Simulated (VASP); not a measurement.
# La (P6_3/mmc) in VASP: a series of runs

La is run at these levels: LDA; tasks: electric field gradients.

Everything below comes from runs of VASP 6.6.1. Logs are shortened: lines on timing, memory, paths and dates and some standing lists are left out, and cuts for length are marked.

**1. The cell of the first run**

The structure is hexagonal, space group P6_3/mmc (No. 194). The conventional cell has a = 3.750 Å, b = 3.750 Å, c = 5.949 Å, α = 90.00°, β = 90.00°, γ = 120.00°. Within 4.8 Å of La (site symmetry -6m2) lie 12 La at 3.68 to 3.75 Å.

**2. Electric field gradients, LDA (zz strain of -2 %)**

Input file INCAR:

```
SYSTEM = La
PREC = Accurate
ENCUT = 400
EDIFF = 1E-8
ISMEAR = -1
SIGMA = 0.05
LREAL = .FALSE.
LASPH = .TRUE.
NELM = 200
ALGO = Normal
ISIF = 2
LWAVE = .FALSE.
LCHARG = .FALSE.
LEFG = .TRUE.
NBANDS = 18
GGA_COMPAT = .FALSE.
LMAXMIX = 6
```

Input file KPOINTS:

```
regular mesh
0
G
  11 11 6
  0 0 0
```

Input file POSCAR:

```
La
1.0
    3.7500020507      0.0000000000      0.0000000000
   -1.8750010253      3.2475970401      0.0000000000
    0.0000000000      0.0000000000      5.9486000000
La
2
Direct
    0.3333333333      0.6666666667      0.2500000000
    0.6666666667      0.3333333333      0.7500000000
```

Potentials or basis: VASP PAW LDA potentials, release 64 (La).

The run is started by

```sh
cat potpaw_LDA.64/La/POTCAR > POTCAR
mpirun -np 1 vasp_std > vasp.out
```

OUTCAR:

```text
SYSTEM = La
   PREC = Accurate
   ENCUT = 400
   EDIFF = 1E-8
   ISMEAR = -1
   LREAL = .FALSE.
   LASPH = .TRUE.
   NELM = 200
   ISIF = 2

 ion  position               nearest neighbor table
   1  0.333  0.667  0.250-   2 3.68   2 3.68   2 3.68   2 3.68   2 3.68   2 3.68
   2  0.667  0.333  0.750-   1 3.68   1 3.68   1 3.68   1 3.68   1 3.68   1 3.68

  LATTYP: Found a hexagonal cell.
 ALAT       =     3.7500020507
 C/A-ratio  =     1.5862924659

  Lattice vectors:

 A1 = (   3.7500020507,   0.0000000000,   0.0000000000)
 A2 = (  -1.8750010253,   3.2475970401,   0.0000000000)
 A3 = (   0.0000000000,   0.0000000000,   5.9486000000)

Analysis of symmetry for initial positions (statically):
=====================================================================
 Subroutine PRICEL returns:
 Original cell was already a primitive cell.

 Routine SETGRP: Setting up the symmetry group for a
 hexagonal supercell.

 Subroutine GETGRP returns: Found 24 space group operations
 (whereof 12 operations were pure point group operations)
 out of a pool of 24 trial point group operations.

The static configuration has the point symmetry D_3d.
 The point group associated with its full space group is D_6h.

Analysis of symmetry for dynamics (positions and initial velocities):
=====================================================================
 Subroutine PRICEL returns:
 Original cell was already a primitive cell.

 Routine SETGRP: Setting up the symmetry group for a
 hexagonal supercell.

 Subroutine GETGRP returns: Found 24 space group operations
 (whereof 12 operations were pure point group operations)
 out of a pool of 24 trial point group operations.

The dynamic configuration has the point symmetry D_3d.
 The point group associated with its full space group is D_6h.

 Subroutine INISYM returns: Found 24 space group operations
 (whereof 12 operations are pure point group operations),
 and found     1 'primitive' translations

----------------------------------------------------------------------------------------

                                     Primitive cell

  volume of cell :      72.4450

  direct lattice vectors                    reciprocal lattice vectors
     3.750002051  0.000000000  0.000000000     0.266666521  0.153959988  0.000000000
    -1.875001025  3.247597040  0.000000000     0.000000000  0.307919975  0.000000000
     0.000000000  0.000000000  5.948600000     0.000000000  0.000000000  0.168106781

  length of vectors
     3.750002051  3.750002051  5.948600000     0.307919975  0.307919975  0.168106781

  position of ions in fractional coordinates (direct lattice)
     0.333333333  0.666666667  0.250000000
     0.666666667  0.333333333  0.750000000

  ion indices of the primitive-cell ions
   primitive index   ion index
                 1           1
                 2           2

----------------------------------------------------------------------------------------

 KPOINTS: regular mesh

Automatic generation of k-mesh.
 Grid dimensions read from file:
 generate k-points for:   11   11    6

 Generating k-lattice:

  Cartesian coordinates                     Fractional coordinates (reciprocal lattice)
     0.024242411  0.013996363  0.000000000     0.090909091 -0.000000000  0.000000000
     0.000000000  0.027992725  0.000000000     0.000000000  0.090909091  0.000000000
     0.000000000  0.000000000  0.028017797     0.000000000  0.000000000  0.166666667

  Length of vectors
     0.027992725  0.027992725  0.028017797

  Shift w.r.t. Gamma in fractional coordinates (k-lattice)
     0.000000000  0.000000000  0.000000000

 Subroutine IBZKPT returns following result:
 ===========================================

 Found     64 irreducible k-points:

 Following reciprocal coordinates:
            Coordinates               Weight
  0.000000  0.000000  0.000000      1.000000
  0.090909 -0.000000  0.000000      6.000000
  0.181818 -0.000000  0.000000      6.000000
  0.272727 -0.000000  0.000000      6.000000
  0.363636  0.000000  0.000000      6.000000
  0.454545  0.000000  0.000000      6.000000
[... 16 lines left out ...]
  0.090909  0.090909  0.166667     12.000000
  0.181818  0.090909  0.166667     24.000000
 [... further k-points ...]
   k-points           NKPTS =     64   k-points in BZ     NKDIM =     64   number of bands    NBANDS=     18
   number of dos      NEDOS =    301   number of ions     NIONS =      2
   total plane-waves  NPLWV =  23040
   dimension x,y,z NGX =    24 NGY =   24 NGZ =   40
   dimension x,y,z NGXF=    48 NGYF=   48 NGZF=   80
   ions per type =               2
   NGX,Y,Z   is equivalent  to a cutoff of  10.64, 10.64, 11.18 a.u.
   NGXF,Y,Z  is equivalent  to a cutoff of  21.28, 21.28, 22.36 a.u.
 SYSTEM =  La
   PREC   = accura    normal or accurate (medium, high low for compatibility)
   ISTART =      0    job   : 0-new  1-cont  2-samecut
   ICHARG =      2    charge: 1-file 2-atom 10-const
   ISPIN  =      1    spin polarized calculation?
   LNONCOLLINEAR =      F non collinear calculations
   LSORBIT =      F    spin-orbit coupling
   LASPH  =      T    aspherical Exc in radial PAW
   ENCUT  =  400.0 eV  29.40 Ry    5.42 a.u.   6.12  6.12  9.70*2*pi/ulx,y,z
   NELM   =    200;   NELMIN=  2; NELMDL= -5     # of ELM steps
   EDIFF  = 0.1E-07   stopping-criterion for ELM
   LREAL  =      F    real-space projection
   EDIFFG = 0.1E-06   stopping-criterion for IOM
   NSW    =      0    number of steps for IOM
   IBRION =     -1    ionic relax: 0-MD 1-quasi-New 2-CG
   NFREE  =      0    steps in history (QN), initial steepest desc. (CG)
   ISIF   =      2    stress and relaxation
   ISYM   =      2    0-nonsym 1-usesym 2-fastsym
   POTIM  = 0.5000    time-step for ionic-motion
   TEBEG  =    0.0;   TEEND  =   0.0 temperature during run
   PSTRESS=    0.0 pullay stress
   NELECT =      22.0000    total number of electrons
   NUPDOWN=      -1.0000    fix difference up-down
   EMIN   =  10.00;   EMAX   =-10.00  energy-range for DOS
   EFERMI =   0.00;   METHOD = LEGACY
   ISMEAR =    -1;   SIGMA  =   0.05  broadening in eV -4-tet -1-fermi 0-gaus
   EFERMI_NEDOS =   21; number of points for ismear=-14 and -15
   IALGO  =     38    algorithm
   IMIX   =      4    mixing-type and parameters
     AMIX     =   0.40;   BMIX     =  1.00
     AMIX_MAG =   1.60;   BMIX_MAG =  1.00
  volume/ion in A,a.u.               =      36.22       244.44
  Fermi-wavevector in a.u.,A,eV,Ry     =   1.100389  2.079434 16.474696  1.210856
  Thomas-Fermi vector in A             =   2.236799
   LORBIT       =      0    0 simple, 1 ext, 2 COOP (PROOUT), +10 PAW based schemes
   GGA     = CA    functional components
   LHFCALC =     F    Hartree Fock is set to
   AEXX    =    0.0000 exact exchange contribution
   IVDW    =     0    specifies the selected vdW correction
   LEPSILON=     F    determine dielectric tensor
   LRPA    =     F    only Hartree local field effects (RPA)
 non-spin polarized calculation
  energy-cutoff  :      400.00
  volume of cell :       72.44
 maximum number of plane-waves:      1332
   NGX = 13   NGY = 13   NGZ = 19

 number of electron      22.0000000 magnetization

 Free energy of the ion-electron system (eV)
  ---------------------------------------------------
  ext. energy  EPLUGINS =         0.00000000
  ---------------------------------------------------
  free energy    TOTEN  =       -11.03335321 eV

  energy without entropy =      -11.00079183  energy(sigma->0) =      -11.01707252

 E-fermi :   7.8885     XC(G=0):  -9.8653

 val. band max:        7.8761320035   @ k =   0.0909   0.0909   0.5000
 cond. band min:       7.8961324974   @ k =   0.1818   0.1818   0.3333
 fundamental gap:      0.0200004939
 Fermi energy:         7.8884686227

 k-point     1 :       0.0000    0.0000    0.0000
  band No.  band energies     occupation
      1     -24.8228      2.00000
      2     -24.5787      2.00000
      3      -9.2939      2.00000
      4      -8.0002      2.00000
      5      -8.0002      2.00000
      6      -7.7770      2.00000
[... 10 lines left out ...]
     17       9.4869      0.00000
     18       9.5425      0.00000

 k-point     2 :       0.0909   -0.0000    0.0000
  band No.  band energies     occupation
      1     -24.8085      2.00000
      2     -24.5728      2.00000
      3      -9.2565      2.00000
      4      -8.0936      2.00000
      5      -8.0304      2.00000
      6      -7.8733      2.00000
[... 10 lines left out ...]
     17       9.4410      0.00000
     18       9.5132      0.00000
[... 442 lines left out ...]
 k-point    24 :       0.1818    0.0909    0.1667
  band No.  band energies     occupation
      1     -24.7216      2.00000
      2     -24.5591      2.00000
      3      -9.0163      2.00000
      4      -8.4613      2.00000
      5      -8.3865      2.00000
      6      -8.1412      2.00000
[... 10 lines left out ...]
     17       9.5812      0.00000
     18       9.6564      0.00000

 [... further k-points ...]
[... 5 lines left out ...]
  --------------------------------------------------------------------------------------
  -------------------------------------------------------------------------------------
  Total       -1.2437019     -1.2437019     -1.0640056     -0.0000000      0.0000000      0.0000000
  in kB      -27.5054313    -27.5054313    -23.5313099     -0.0000000      0.0000000      0.0000000
  external PRESSURE =     -26.1807241 kB  Pullay stress =       0.0000000 kB

 VOLUME and BASIS-vectors are now :
 -----------------------------------------------------------------------------
  energy-cutoff  :      400.00
  volume of cell :       72.44
      direct lattice vectors                 reciprocal lattice vectors
     3.750002051  0.000000000  0.000000000     0.266666521  0.153959988  0.000000000
    -1.875001025  3.247597040  0.000000000     0.000000000  0.307919975  0.000000000
     0.000000000  0.000000000  5.948600000     0.000000000  0.000000000  0.168106781

 POSITION                                       TOTAL-FORCE (eV/Angst)
 -----------------------------------------------------------------------------------
     -0.00000      2.16506      1.48715        -0.000000     -0.000000      0.000000
      1.87500      1.08253      4.46145         0.000000      0.000000      0.000000
 -----------------------------------------------------------------------------------
    total drift:                                0.000000     -0.000000      0.000000

  FREE ENERGIE OF THE ION-ELECTRON SYSTEM (eV)
  ---------------------------------------------------
  free  energy   TOTEN  =       -11.0333532069 eV

  energy  without entropy=      -11.0007918307  energy(sigma->0) =      -11.01707252

 Electric field gradients (V/A^2)
---------------------------------------------------------------------
 ion       V_xx      V_yy      V_zz      V_xy      V_xz      V_yz
---------------------------------------------------------------------
   1     -13.666   -13.665    27.330     0.001    -0.000    -0.000
   2     -13.666   -13.665    27.330     0.001    -0.000    -0.000
---------------------------------------------------------------------

 Electric field gradients after diagonalization (V/A^2)
 (convention: |V_zz| > |V_xx| > |V_yy|)
----------------------------------------------------------------------
 ion       V_xx      V_yy      V_zz     asymmetry (V_yy - V_xx)/ V_zz
----------------------------------------------------------------------
   1     -13.666   -13.664    27.330       0.000
   2     -13.666   -13.664    27.330       0.000
----------------------------------------------------------------------

           NMR quadrupolar parameters

 Cq : quadrupolar parameter    Cq=e*Q*V_zz/h
 eta: asymmetry parameters     (V_yy - V_xx)/ V_zz
 Q  : nuclear electric quadrupole moment in mb (millibarn)
----------------------------------------------------------------------
 ion       Cq(MHz)       eta       Q (mb)
----------------------------------------------------------------------
   1       0.066       0.000       1.000
   2       0.066       0.000       1.000
----------------------------------------------------------------------
```

Wall time 42 s (1 thread of Intel Xeon 8481C, shared host); peak memory 0.19 GiB.

What came out:

| Item | Value |
| --- | --- |
| Free energy | -11.0334 eV |
| Pressure | -2.6 GPa |
| Band gap on the k mesh | zero (bands 11 and 12 overlap by 1.43 eV) |
| Largest electric field gradient by atom | La +27.3 V/Å² |

Levels at points of the mesh, in eV from the Fermi level:
| k point | band 9 | band 10 | band 11 | band 12 | band 13 | band 14 |
| --- | --- | --- | --- | --- | --- | --- |
| (0.00, 0.00, 0.00) | -3.17 | -1.81 | 1.05 | 1.26 | 1.26 | 1.41 |
| (0.00, 0.00, 0.50) | -1.81 | -1.81 | 0.62 | 0.62 | 1.31 | 1.31 |

Electric field gradients, principal values (V/Å²):
| atom | least | middle | greatest (by size) |
| --- | --- | --- | --- |
| 1 La | -13.664 | -13.666 | 27.330 |
| 2 La | -13.664 | -13.666 | 27.330 |

Caveat: the cell differs from its parent crystal (zz strain of -2 %); without QUAD_EFG the Cq values of the log hold for a quadrupole moment of 1 mb, not for the nuclei; spin-orbit coupling is left out, which moves the levels of the heavy elements.

**3. Electric field gradients, LDA (zz strain of +2 %)**

Input file INCAR:

```
PREC = Accurate
ENCUT = 400
EDIFF = 1E-8
ISMEAR = -1
SIGMA = 0.05
LREAL = F
LASPH = T
NELM = 200
ALGO = Normal
ISIF = 2
LWAVE = F
LCHARG = F
GGA = CA
LEFG = T
NBANDS = 18
GGA_COMPAT = F
LMAXMIX = 6
```

Input file KPOINTS:

```
regular mesh
0
Gamma
  11 11 6
```

POSCAR, as its differences from that of step 2:

```diff
@@ -4,3 +4,3 @@
    -1.8750010253      3.2475970401      0.0000000000
-    0.0000000000      0.0000000000      5.9486000000
+    0.0000000000      0.0000000000      6.1914000000
 La
```

Potentials or basis: VASP PAW LDA potentials, release 64 (La).

The run is started by

```sh
cat potpaw_LDA.64/La/POTCAR > POTCAR
mpirun -np 1 vasp_std > vasp.out
```

OUTCAR:

```text
PREC = Accurate
   ENCUT = 400
   EDIFF = 1E-8
   ISMEAR = -1
   LREAL = F
   LASPH = T
   NELM = 200
   ISIF = 2
   GGA = CA

 ion  position               nearest neighbor table
   1  0.333  0.667  0.250-
   2  0.667  0.333  0.750-

  LATTYP: Found a hexagonal cell.
 ALAT       =     3.7500020507
 C/A-ratio  =     1.6510390971

  Lattice vectors:

 A1 = (   3.7500020507,   0.0000000000,   0.0000000000)
 A2 = (  -1.8750010253,   3.2475970401,   0.0000000000)
 A3 = (   0.0000000000,   0.0000000000,   6.1914000000)

[... 715 lines left out ...]
  ---------------------------------------------------
  free  energy   TOTEN  =       -10.9754531904 eV

  energy  without entropy=      -10.9398850708  energy(sigma->0) =      -10.95766913

 Electric field gradients (V/A^2)
---------------------------------------------------------------------
 ion       V_xx      V_yy      V_zz      V_xy      V_xz      V_yz
---------------------------------------------------------------------
   1       2.825     2.826    -5.651     0.001     0.000    -0.000
   2       2.825     2.826    -5.651     0.001    -0.000     0.000
---------------------------------------------------------------------

 Electric field gradients after diagonalization (V/A^2)
 (convention: |V_zz| > |V_xx| > |V_yy|)
----------------------------------------------------------------------
 ion       V_xx      V_yy      V_zz     asymmetry (V_yy - V_xx)/ V_zz
----------------------------------------------------------------------
   1       2.826     2.825    -5.651       0.000
   2       2.826     2.825    -5.651       0.000
----------------------------------------------------------------------

           NMR quadrupolar parameters

 Cq : quadrupolar parameter    Cq=e*Q*V_zz/h
 eta: asymmetry parameters     (V_yy - V_xx)/ V_zz
 Q  : nuclear electric quadrupole moment in mb (millibarn)
----------------------------------------------------------------------
 ion       Cq(MHz)       eta       Q (mb)
----------------------------------------------------------------------
   1      -0.014       0.000       1.000
   2      -0.014       0.000       1.000
----------------------------------------------------------------------
```

stdout:

```text
POSCAR found type information on POSCAR La
 POSCAR found :  1 types and       2 ions
 scaLAPACK will be used
 LDA part: xc-table for (Slater(with rela. corr.)+CA(PZ))
 , standard interpolation
 POSCAR, INCAR and KPOINTS ok, starting setup
 FFT: planning ... GRIDC
 FFT: planning ... GRID_SOFT
 FFT: planning ... GRID
 WAVECAR not read
 entering main loop
ion   1

ion   2
```

Wall time 42 s (1 thread of Intel Xeon 8481C, shared host); peak memory 0.19 GiB.

Results:

```
Free energy                             : -10.9755 eV
Pressure                                : -3.5 GPa
Band gap on the k mesh                  : zero (bands 11 and 12 overlap by 1.34 eV)
Largest electric field gradient by atom : La -5.7 V/Å²
```

Stress tensor (GPa, compression positive):
```
-3.34  0.00  0.00
 0.00 -3.34  0.00
 0.00  0.00 -3.89
```

Electric field gradients, principal values (V/Å²):
```
atom  least  middle  greatest (by size)
1 La  2.825   2.826              -5.651
2 La  2.825   2.826              -5.651
```

Caveat: the cell differs from its parent crystal (zz strain of +2 %); the cell stands under tension; without QUAD_EFG the Cq values of the log hold for a quadrupole moment of 1 mb, not for the nuclei; spin-orbit coupling is left out, which moves the levels of the heavy elements.

(Part 1 of 2 ends here.)

The gap in the log of VASP goes by the Fermi energy; the results here count the filled bands.